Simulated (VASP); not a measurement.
# HfO3 (ReO3 type) (Pm-3m) in VASP: single point with PBE

Aim: the single point of HfO3 (ReO3 type) with PBE.

Everything below comes from runs of VASP 6.6.1. Logs are shortened: lines on timing, memory, paths and dates and some standing lists are left out, and cuts for length are marked.

**1. The cell of the first run**

Symmetry: Pm-3m, No. 221, cubic system. Conventional cell: a = 4.081 Å, b = 4.081 Å, c = 4.081 Å, α = 90.00°, β = 90.00°, γ = 90.00°. Within 2.7 Å of Hf (site symmetry m-3m) lie 6 O at 2.04 Å. O (site symmetry 4/mmm) has 2 Hf at 2.04 Å within 2.7 Å.

**2. Single point, PBE**

INCAR reads:

```
PREC     = Accurate       # precision mode
ENCUT    = 520            # plane-wave cutoff, eV
EDIFF    = 1E-7           # SCF threshold, eV
ISMEAR   = -1             # smearing method
SIGMA    = 0.06122561905347299 # smearing width, eV
LREAL    = F              # projectors in reciprocal space
LASPH    = T              # aspherical terms in the spheres
NELM     = 60             # most SCF steps
ALGO     = Normal         # electronic algorithm
ISIF     = 2              # what is computed and relaxed
LWAVE    = F              # write WAVECAR
LCHARG   = F              # write CHGCAR
GGA      = PE             # functional
NBANDS   = 22             # bands
```

KPOINTS reads:

```
regular mesh
0
Gamma
  26 26 26
```

POSCAR reads:

```
HfO3
1.0
    4.0814327470      0.0000000000      0.0000000000
    0.0000000000      4.0814327470      0.0000000000
    0.0000000000      0.0000000000      4.0814327470
Hf O
1 3
Direct
    0.0000000000      0.0000000000      0.0000000000
    0.5000000000      0.0000000000      0.0000000000
    0.0000000000      0.5000000000      0.0000000000
    0.0000000000      0.0000000000      0.5000000000
```

Potentials or basis: VASP PAW PBE potentials, release 64 (Hf_pv, O).

Launch:

```
$ cat potpaw_PBE.64/Hf_pv/POTCAR potpaw_PBE.64/O/POTCAR > POTCAR
$ mpirun -np 1 vasp_std > vasp.out
```

OUTCAR:

```text
PREC = Accurate
   ENCUT = 520
   EDIFF = 1E-7
   ISMEAR = -1
   LREAL = F
   LASPH = T
   NELM = 60
   ISIF = 2
   GGA = PE

 ion  position               nearest neighbor table
   1  0.000  0.000  0.000-   2 2.04   3 2.04   4 2.04   4 2.04   3 2.04   2 2.04
   2  0.500  0.000  0.000-   1 2.04   1 2.04
   3  0.000  0.500  0.000-   1 2.04   1 2.04
   4  0.000  0.000  0.500-   1 2.04   1 2.04

  LATTYP: Found a simple cubic cell.
 ALAT       =     4.0814327470

  Lattice vectors:

 A1 = (   4.0814327470,   0.0000000000,   0.0000000000)
 A2 = (   0.0000000000,   4.0814327470,   0.0000000000)
 A3 = (   0.0000000000,   0.0000000000,   4.0814327470)

Analysis of symmetry for initial positions (statically):
=====================================================================
 Subroutine PRICEL returns:
 Original cell was already a primitive cell.

 Routine SETGRP: Setting up the symmetry group for a
 simple cubic supercell.

 Subroutine GETGRP returns: Found 48 space group operations
 (whereof 48 operations were pure point group operations)
 out of a pool of 48 trial point group operations.

The static configuration has the point symmetry O_h .

Analysis of symmetry for dynamics (positions and initial velocities):
=====================================================================
 Subroutine PRICEL returns:
 Original cell was already a primitive cell.

 Routine SETGRP: Setting up the symmetry group for a
 simple cubic supercell.

 Subroutine GETGRP returns: Found 48 space group operations
 (whereof 48 operations were pure point group operations)
 out of a pool of 48 trial point group operations.

The dynamic configuration has the point symmetry O_h .

 Subroutine INISYM returns: Found 48 space group operations
 (whereof 48 operations are pure point group operations),
 and found     1 'primitive' translations

----------------------------------------------------------------------------------------

                                     Primitive cell

  volume of cell :      67.9889

  direct lattice vectors                    reciprocal lattice vectors
     4.081432747  0.000000000  0.000000000     0.245012000  0.000000000  0.000000000
     0.000000000  4.081432747  0.000000000     0.000000000  0.245012000  0.000000000
     0.000000000  0.000000000  4.081432747     0.000000000  0.000000000  0.245012000
[... 85 lines left out ...]
   LASPH  =      T    aspherical Exc in radial PAW
   ENCUT  =  520.0 eV  38.22 Ry    6.18 a.u.   7.59  7.59  7.59*2*pi/ulx,y,z
   NELM   =     60;   NELMIN=  2; NELMDL= -5     # of ELM steps
   EDIFF  = 0.1E-06   stopping-criterion for ELM
   LREAL  =      F    real-space projection
   EDIFFG = 0.1E-05   stopping-criterion for IOM
   NSW    =      0    number of steps for IOM
   IBRION =     -1    ionic relax: 0-MD 1-quasi-New 2-CG
   NFREE  =      0    steps in history (QN), initial steepest desc. (CG)
   ISIF   =      2    stress and relaxation
   ISYM   =      2    0-nonsym 1-usesym 2-fastsym
   POTIM  = 0.5000    time-step for ionic-motion
   TEBEG  =    0.0;   TEEND  =   0.0 temperature during run
   PSTRESS=    0.0 pullay stress
   NELECT =      28.0000    total number of electrons
   NUPDOWN=      -1.0000    fix difference up-down
   EMIN   =  10.00;   EMAX   =-10.00  energy-range for DOS
   EFERMI =   0.00;   METHOD = LEGACY
   ISMEAR =    -1;   SIGMA  =   0.06  broadening in eV -4-tet -1-fermi 0-gaus
   EFERMI_NEDOS =   21; number of points for ismear=-14 and -15
   IALGO  =     38    algorithm
   IMIX   =      4    mixing-type and parameters
     AMIX     =   0.40;   BMIX     =  1.00
     AMIX_MAG =   1.60;   BMIX_MAG =  1.00
  volume/ion in A,a.u.               =      17.00       114.70
  Fermi-wavevector in a.u.,A,eV,Ry     =   1.218003  2.301691 20.184654  1.483530
  Thomas-Fermi vector in A             =   2.353304
   LORBIT       =      0    0 simple, 1 ext, 2 COOP (PROOUT), +10 PAW based schemes
   GGA     = PE    functional components
   LHFCALC =     F    Hartree Fock is set to
   AEXX    =    0.0000 exact exchange contribution
   IVDW    =     0    specifies the selected vdW correction
   LEPSILON=     F    determine dielectric tensor
   LRPA    =     F    only Hartree local field effects (RPA)
 non-spin polarized calculation
  energy-cutoff  :      520.00
  volume of cell :       67.99
 maximum number of plane-waves:      1856
   NGX = 15   NGY = 15   NGZ = 15

 number of electron      27.9999985 magnetization

 Free energy of the ion-electron system (eV)
  ---------------------------------------------------
  ext. energy  EPLUGINS =         0.00000000
  ---------------------------------------------------
  free energy    TOTEN  =       -32.58593739 eV

  energy without entropy =      -32.51730617  energy(sigma->0) =      -32.55162178

 E-fermi :  -1.9003     XC(G=0):  -8.5862

 val. band max:       -1.9004672815   @ k =   0.4231   0.3077   0.2308
 cond. band min:      -1.8982085851   @ k =   0.2692   0.1923   0.1923
 fundamental gap:      0.0022586964
 Fermi energy:        -1.9003051095

 k-point     1 :       0.0000    0.0000    0.0000
  band No.  band energies     occupation
      1     -29.8036      2.00000
      2     -29.8036      2.00000
      3     -29.8036      2.00000
      4     -18.4391      2.00000
      5     -17.8743      2.00000
      6     -17.8743      2.00000
[... 589 lines left out ...]
     21       8.6619      0.00000
     22      10.9982      0.00000

 [... further k-points ...]

------------------------ aborting loop because EDIFF is reached ----------------------------------------

  FORCE on cell =-STRESS in cart. coord.  units (eV):
  Direction    XX          YY          ZZ          XY          YZ          ZX
  --------------------------------------------------------------------------------------
  -------------------------------------------------------------------------------------
  Total        1.7013774      1.7013774      1.7013774     -0.0000000     -0.0000000      0.0000000
  in kB       40.0934379     40.0934379     40.0934379     -0.0000000     -0.0000000      0.0000000
  external PRESSURE =      40.0934379 kB  Pullay stress =       0.0000000 kB

 VOLUME and BASIS-vectors are now :
 -----------------------------------------------------------------------------
  energy-cutoff  :      520.00
  volume of cell :       67.99
      direct lattice vectors                 reciprocal lattice vectors
     4.081432747  0.000000000  0.000000000     0.245012000  0.000000000  0.000000000
     0.000000000  4.081432747  0.000000000     0.000000000  0.245012000  0.000000000
     0.000000000  0.000000000  4.081432747     0.000000000  0.000000000  0.245012000

 POSITION                                       TOTAL-FORCE (eV/Angst)
 -----------------------------------------------------------------------------------
      0.00000      0.00000      0.00000         0.000000      0.000000      0.000000
      2.04072      0.00000      0.00000         0.000000      0.000000      0.000000
      0.00000      2.04072      0.00000         0.000000      0.000000      0.000000
      0.00000      0.00000      2.04072         0.000000      0.000000      0.000000
 -----------------------------------------------------------------------------------
    total drift:                                0.000000      0.000000      0.000000

  FREE ENERGIE OF THE ION-ELECTRON SYSTEM (eV)
  ---------------------------------------------------
  free  energy   TOTEN  =       -32.5859373889 eV

  energy  without entropy=      -32.5173061749  energy(sigma->0) =      -32.55162178
```

Wall time 8.3 min (1 thread of Intel Xeon (Emerald Rapids), shared host); peak memory 0.75 GiB.

Results:

```yaml
Free_energy: -32.5859 eV
Pressure: 4.0 GPa
Band_gap_on_the_k_mesh: zero (bands 14 and 15 overlap by 0.72 eV)
```

Caveat: the cell stands under pressure; spin-orbit coupling is left out, which moves the levels of the heavy elements.
